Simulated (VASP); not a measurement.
# C2Se (Fm-3m) in VASP: single point with PBE

Aim: the single point of C2Se with PBE.

All numbers are computed with VASP 6.6.1; they aren't measurements. Logs are shortened: lines on timing, memory, paths and dates and some standing lists are left out, and cuts for length are marked.

**1. The cell of the first run**

Symmetry: Fm-3m, No. 225, cubic system. Conventional cell: a = 5.576 Å, b = 5.576 Å, c = 5.576 Å, α = 90.00°, β = 90.00°, γ = 90.00°. Within 3.2 Å of Se (site symmetry m-3m) lie 8 C at 2.41 Å. Within 3.2 Å of C (site symmetry -43m) lie 4 Se at 2.41 Å and 6 C at 2.79 Å.

**2. Single point, PBE**

File POSCAR:

```
C2Se
1.0
    0.0000000000      2.7880800000      2.7880800000
    2.7880800000      0.0000000000      2.7880800000
    2.7880800000      2.7880800000      0.0000000000
Se C
1 2
Direct
    0.0000000000      0.0000000000      0.0000000000
    0.2500000000      0.2500000000      0.2500000000
    0.7500000000      0.7500000000      0.7500000000
```

File INCAR.step1:

```
  PREC = Accurate
  ENCUT = 520
  EDIFF = 1E-6
  ISMEAR = -1
  SIGMA = 0.1
  LREAL = False
  LASPH = True
  NELM = 120
  ALGO = Normal
  ISIF = 2
  LWAVE = False
  LCHARG = True
  GGA = PE
  NBANDS = 14
  GGA_COMPAT = False
  NEDOS = 2001
  LORBIT = 11
```

File KPOINTS.step1:

```
regular mesh
0
Gamma
  10 10 10
```

File INCAR.step2:

```
  PREC = Accurate
  ENCUT = 520
  EDIFF = 1E-6
  ISMEAR = -5
  SIGMA = 0.1
  LREAL = False
  LASPH = True
  NELM = 120
  ALGO = Normal
  ISIF = 2
  LWAVE = False
  LCHARG = False
  GGA = PE
  LORBIT = 10
  NBANDS = 14
  NEDOS = 2001
  ICHARG = 11
  GGA_COMPAT = False
```

File KPOINTS.step2:

```
regular mesh
0
Gamma
  15 15 15
```

Potentials or basis: VASP PAW PBE potentials, release 64 (Se, C).

Command:

```sh
$ cat potpaw_PBE.64/Se/POTCAR potpaw_PBE.64/C/POTCAR > POTCAR
$ cp INCAR.step1 INCAR
$ cp KPOINTS.step1 KPOINTS
$ mpirun -np 1 vasp_std > vasp.out
$ cp INCAR.step2 INCAR
$ cp KPOINTS.step2 KPOINTS
$ mpirun -np 1 vasp_std > vasp.out
```

OUTCAR:

```text
PREC = Accurate
   ENCUT = 520
   EDIFF = 1E-6
   ISMEAR = -5
   LREAL = False
   LASPH = True
   NELM = 120
   ISIF = 2
   GGA = PE
   LORBIT = 10
   ICHARG = 11

 ion  position               nearest neighbor table
   1  0.000  0.000  0.000-   3 2.41   3 2.41   3 2.41   2 2.41   2 2.41   2 2.41   3 2.41   2 2.41

   2  0.250  0.250  0.250-   1 2.41   1 2.41   1 2.41   1 2.41
   3  0.750  0.750  0.750-   1 2.41   1 2.41   1 2.41   1 2.41

  LATTYP: Found a face centered cubic cell.
 ALAT       =     5.5761600000

  Lattice vectors:

 A1 = (   0.0000000000,   2.7880800000,   2.7880800000)
 A2 = (   2.7880800000,   0.0000000000,   2.7880800000)
 A3 = (   2.7880800000,   2.7880800000,   0.0000000000)

Analysis of symmetry for initial positions (statically):
=====================================================================
 Subroutine PRICEL returns:
 Original cell was already a primitive cell.

 Routine SETGRP: Setting up the symmetry group for a
 face centered cubic supercell.

 Subroutine GETGRP returns: Found 48 space group operations
 (whereof 48 operations were pure point group operations)
 out of a pool of 48 trial point group operations.

The static configuration has the point symmetry O_h .

Analysis of symmetry for dynamics (positions and initial velocities):
=====================================================================
 Subroutine PRICEL returns:
 Original cell was already a primitive cell.

 Routine SETGRP: Setting up the symmetry group for a
 face centered cubic supercell.

 Subroutine GETGRP returns: Found 48 space group operations
 (whereof 48 operations were pure point group operations)
 out of a pool of 48 trial point group operations.

The dynamic configuration has the point symmetry O_h .

 Subroutine INISYM returns: Found 48 space group operations
 (whereof 48 operations are pure point group operations),
 and found     1 'primitive' translations

----------------------------------------------------------------------------------------

                                     Primitive cell

  volume of cell :      43.3457

  direct lattice vectors                    reciprocal lattice vectors
     0.000000000  2.788080000  2.788080000    -0.179334883  0.179334883  0.179334883
     2.788080000  0.000000000  2.788080000     0.179334883 -0.179334883  0.179334883
     2.788080000  2.788080000  0.000000000     0.179334883  0.179334883 -0.179334883

  length of vectors
     3.942940549  3.942940549  3.942940549     0.310617129  0.310617129  0.310617129

  position of ions in fractional coordinates (direct lattice)
     0.000000000  0.000000000  0.000000000
     0.250000000  0.250000000  0.250000000
     0.750000000  0.750000000  0.750000000

  ion indices of the primitive-cell ions
   primitive index   ion index
                 1           1
                 2           2
                 3           3

----------------------------------------------------------------------------------------

 KPOINTS: regular mesh

Automatic generation of k-mesh.
 Grid dimensions read from file:
 generate k-points for:   15   15   15

 Generating k-lattice:

  Cartesian coordinates                     Fractional coordinates (reciprocal lattice)
    -0.011955659  0.011955659  0.011955659     0.066666667  0.000000000  0.000000000
     0.011955659 -0.011955659  0.011955659     0.000000000  0.066666667  0.000000000
     0.011955659  0.011955659 -0.011955659     0.000000000  0.000000000  0.066666667

  Length of vectors
     0.020707809  0.020707809  0.020707809

  Shift w.r.t. Gamma in fractional coordinates (k-lattice)
     0.000000000  0.000000000  0.000000000

 TETIRR: Found    484 inequivalent tetrahedra from    20250

 Subroutine IBZKPT returns following result:
 ===========================================

 Found    120 irreducible k-points:

 Following reciprocal coordinates:
            Coordinates               Weight
  0.000000  0.000000  0.000000      1.000000
  0.066667  0.000000  0.000000      8.000000
  0.133333  0.000000  0.000000      8.000000
  0.200000  0.000000  0.000000      8.000000
  0.266667  0.000000  0.000000      8.000000
  0.333333  0.000000  0.000000      8.000000
[... 16 lines left out ...]
  0.133333  0.133333  0.000000      6.000000
  0.200000  0.133333  0.000000     24.000000
 [... further k-points ...]
   k-points           NKPTS =    120   k-points in BZ     NKDIM =    120   number of bands    NBANDS=     14
   number of dos      NEDOS =   2001   number of ions     NIONS =      3
   total plane-waves  NPLWV =  27000
   dimension x,y,z NGX =    30 NGY =   30 NGZ =   30
   dimension x,y,z NGXF=    60 NGYF=   60 NGZF=   60
   ions per type =               1   2
   NGX,Y,Z   is equivalent  to a cutoff of  12.65, 12.65, 12.65 a.u.
   NGXF,Y,Z  is equivalent  to a cutoff of  25.30, 25.30, 25.30 a.u.
 SYSTEM =  unknown system
   PREC   = accura    normal or accurate (medium, high low for compatibility)
   ISTART =      0    job   : 0-new  1-cont  2-samecut
   ICHARG =     11    charge: 1-file 2-atom 10-const
   ISPIN  =      1    spin polarized calculation?
   LNONCOLLINEAR =      F non collinear calculations
   LSORBIT =      F    spin-orbit coupling
   LASPH  =      T    aspherical Exc in radial PAW
   ENCUT  =  520.0 eV  38.22 Ry    6.18 a.u.   7.33  7.33  7.33*2*pi/ulx,y,z
   NELM   =    120;   NELMIN=  2; NELMDL=  0     # of ELM steps
   EDIFF  = 0.1E-05   stopping-criterion for ELM
   LREAL  =      F    real-space projection
   EDIFFG = 0.1E-04   stopping-criterion for IOM
   NSW    =      0    number of steps for IOM
   IBRION =     -1    ionic relax: 0-MD 1-quasi-New 2-CG
   NFREE  =      0    steps in history (QN), initial steepest desc. (CG)
   ISIF   =      2    stress and relaxation
   ISYM   =      2    0-nonsym 1-usesym 2-fastsym
   POTIM  = 0.5000    time-step for ionic-motion
   TEBEG  =    0.0;   TEEND  =   0.0 temperature during run
   PSTRESS=    0.0 pullay stress
   NELECT =      14.0000    total number of electrons
   NUPDOWN=      -1.0000    fix difference up-down
   EMIN   =  10.00;   EMAX   =-10.00  energy-range for DOS
   EFERMI =   0.00;   METHOD = LEGACY
   ISMEAR =    -5;   SIGMA  =   0.10  broadening in eV -4-tet -1-fermi 0-gaus
   EFERMI_NEDOS =   21; number of points for ismear=-14 and -15
   IALGO  =     38    algorithm
   IMIX   =      4    mixing-type and parameters
     AMIX     =   0.40;   BMIX     =  1.00
     AMIX_MAG =   1.60;   BMIX_MAG =  1.00
  volume/ion in A,a.u.               =      14.45        97.50
  Fermi-wavevector in a.u.,A,eV,Ry     =   1.123231  2.122598 17.165751  1.261647
  Thomas-Fermi vector in A             =   2.259896
   LORBIT       =     10    0 simple, 1 ext, 2 COOP (PROOUT), +10 PAW based schemes
   GGA     = PE    functional components
   LHFCALC =     F    Hartree Fock is set to
   AEXX    =    0.0000 exact exchange contribution
   IVDW    =     0    specifies the selected vdW correction
   LEPSILON=     F    determine dielectric tensor
   LRPA    =     F    only Hartree local field effects (RPA)
 non-spin polarized calculation
 Fermi weights with tetrahedron method with Bloechl corrections
  energy-cutoff  :      520.00
  volume of cell :       43.35
 maximum number of plane-waves:      1211
 NGX is ok and might be reduce to    30

 number of electron      13.9999999 magnetization

 Free energy of the ion-electron system (eV)
  ---------------------------------------------------
  ext. energy  EPLUGINS =         0.00000000
  ---------------------------------------------------
  free energy    TOTEN  =       -12.23702133 eV

  energy without entropy =      -12.23702133  energy(sigma->0) =      -12.23702133

 E-fermi :   4.2588     XC(G=0): -10.2357

 val. band max:        4.2668989664   @ k =   0.4000   0.2667   0.0667
 cond. band min:       4.2569637575   @ k =   0.2667   0.2000   0.0000
 fundamental gap:     -0.0099352089
 Fermi energy:         4.2587767618

 k-point     1 :       0.0000    0.0000    0.0000
  band No.  band energies     occupation
      1     -12.1335      2.00000
      2      -2.6548      2.00000
      3      -1.8389      2.00000
      4       1.3301      2.00000
      5       1.3301      2.00000
      6       1.3301      2.00000
      7       2.1168      2.00000
      8       2.1168      2.00000
      9       2.1168      2.00000
     10       6.9051      0.00000
     11       6.9051      0.00000
     12       6.9051      0.00000
     13      13.6590      0.00000
     14      13.6590      0.00000

 k-point     2 :       0.0667    0.0000    0.0000
  band No.  band energies     occupation
      1     -12.0884      2.00000
      2      -2.7505      2.00000
      3      -2.0851      2.00000
      4       1.1309      2.00000
      5       1.1582      2.00000
      6       1.1582      2.00000
      7       2.2919      2.00000
      8       2.2919      2.00000
      9       2.7115      2.00000
     10       6.8884      0.00000
     11       6.9027      0.00000
     12       6.9027      0.00000
     13      13.7737      0.00000
     14      13.7737      0.00000

 k-point     3 :       0.1333    0.0000    0.0000
  band No.  band energies     occupation
      1     -11.9550      2.00000
      2      -3.1363      2.00000
      3      -2.5731      2.00000
      4       0.8492      2.00000
      5       0.8492      2.00000
      6       1.1332      2.00000
      7       2.5974      2.00000
      8       2.5974      2.00000
      9       3.7102      2.14084
     10       6.8808      0.00000
     11       6.9238      0.00000
     12       6.9238      0.00000
     13      14.0824      0.00000
     14      14.0827      0.00000

 k-point     4 :       0.2000    0.0000    0.0000
  band No.  band energies     occupation
      1     -11.7397      2.00000
      2      -3.9280      2.00000
      3      -2.8844      2.00000
      4       0.5494      2.00000
      5       0.5494      2.00000
      6       1.3727      2.00000
      7       2.8572      2.00000
      8       2.8572      2.00000
      9       4.6552     -0.01103
     10       7.0127      0.00000
     11       7.0297      0.00000
     12       7.0297      0.00000
     13      14.4894      0.00000
     14      14.5116      0.00000

 k-point     5 :       0.2667    0.0000    0.0000
  band No.  band energies     occupation
      1     -11.4564      2.00000
      2      -4.8250      2.00000
      3      -3.1009      2.00000
      4       0.2961      2.00000
      5       0.2961      2.00000
      6       1.6968      2.00000
      7       3.0157      2.00000
      8       3.0157      2.00000
      9       5.2976      0.00000
     10       7.2601      0.00000
     11       7.2601      0.00000
[... 276 lines left out ...]
 k-point    22 :      -0.0667    0.0667    0.0000
  band No.  band energies     occupation
      1     -12.0137      2.00000
      2      -2.9045      2.00000
      3      -2.4438      2.00000
      4       0.7612      2.00000
      5       1.0552      2.00000
      6       1.2068      2.00000
      7       2.2350      2.00000
      8       3.0366      2.00000
      9       3.0447      2.00000
     10       6.7776      0.00000
     11       6.8075      0.00000
     12       7.1086      0.00000
     13      13.8815      0.00000
     14      14.0158      0.00000

 k-point    23 :       0.1333    0.1333    0.0000
  band No.  band energies     occupation
      1     -11.8944      2.00000
      2      -3.0611      2.00000
      3      -2.9031      2.00000
      4       0.2239      2.00000
      5       0.2239      2.00000
      6       2.1793      2.00000
      7       2.8862      2.00000
      8       3.3007      2.00000
      9       3.3007      2.00000
     10       6.1559      0.00000
     11       7.2937      0.00000
     12       7.2937      0.00000
     13      13.9838      0.00000
     14      14.3273      0.00000

 k-point    24 :       0.2000    0.1333    0.0000
  band No.  band energies     occupation
      1     -11.7343      2.00000
      2      -3.4928      2.00000
      3      -3.2691      2.00000
      4      -0.0700      2.00000
      5       0.0861      2.00000
      6       2.1978      2.00000
      7       3.1512      2.00000
      8       3.6145      2.00000
      9       4.0242      1.78876
     10       5.9852      0.00000
     11       7.4767      0.00000
     12       7.4856      0.00000
     13      14.2386      0.00000
     14      14.4710      0.00000

 [... further k-points ...]

------------------------ aborting loop because EDIFF is reached ----------------------------------------

  FORCE on cell =-STRESS in cart. coord.  units (eV):
  Direction    XX          YY          ZZ          XY          YZ          ZX
  --------------------------------------------------------------------------------------
  -------------------------------------------------------------------------------------
  Total       -3.6255382     -3.6255382     -3.6255382      0.0000000      0.0000000      0.0000000
  in kB     -134.0100519   -134.0100519   -134.0100519      0.0000000      0.0000000      0.0000000
  external PRESSURE =    -134.0100519 kB  Pullay stress =       0.0000000 kB

 VOLUME and BASIS-vectors are now :
 -----------------------------------------------------------------------------
  energy-cutoff  :      520.00
  volume of cell :       43.35
      direct lattice vectors                 reciprocal lattice vectors
     0.000000000  2.788080000  2.788080000    -0.179334883  0.179334883  0.179334883
     2.788080000  0.000000000  2.788080000     0.179334883 -0.179334883  0.179334883
     2.788080000  2.788080000  0.000000000     0.179334883  0.179334883 -0.179334883

 POSITION                                       TOTAL-FORCE (eV/Angst)
 -----------------------------------------------------------------------------------
      0.00000      0.00000      0.00000         0.000000     -0.000000     -0.000000
      1.39404      1.39404      1.39404         0.000000      0.000000      0.000000
      4.18212      4.18212      4.18212        -0.000000     -0.000000     -0.000000
 -----------------------------------------------------------------------------------
    total drift:                                0.000000     -0.000000      0.000000

  FREE ENERGIE OF THE ION-ELECTRON SYSTEM (eV)
  ---------------------------------------------------
  free  energy   TOTEN  =       -12.2370213328 eV

  energy  without entropy=      -12.2370213328  energy(sigma->0) =      -12.23702133

 total charge

# of ion       s       p       d       tot
------------------------------------------
    1        1.551   1.864   0.131   3.546
    2        1.032   1.038   0.000   2.070
    3        1.032   1.038   0.000   2.070
--------------------------------------------------
tot          3.615   3.939   0.131   7.686
```

Run time: 2.7 min. Hardware: 1 thread of Intel Xeon 8481C, shared host; peak memory 0.2 GiB.

What came out:

```
Valence electrons inside the program's atomic spheres : Se 3.55; C 2.07
```

Levels at points of the mesh, in eV from the Fermi level:
```tsv
k point	band 3	band 4	band 5	band 6	band 7	band 8	band 9	band 10	band 11	band 12
(0.00, 0.00, 0.00)	-6.10	-2.93	-2.93	-2.93	-2.14	-2.14	-2.14	2.65	2.65	2.65
```
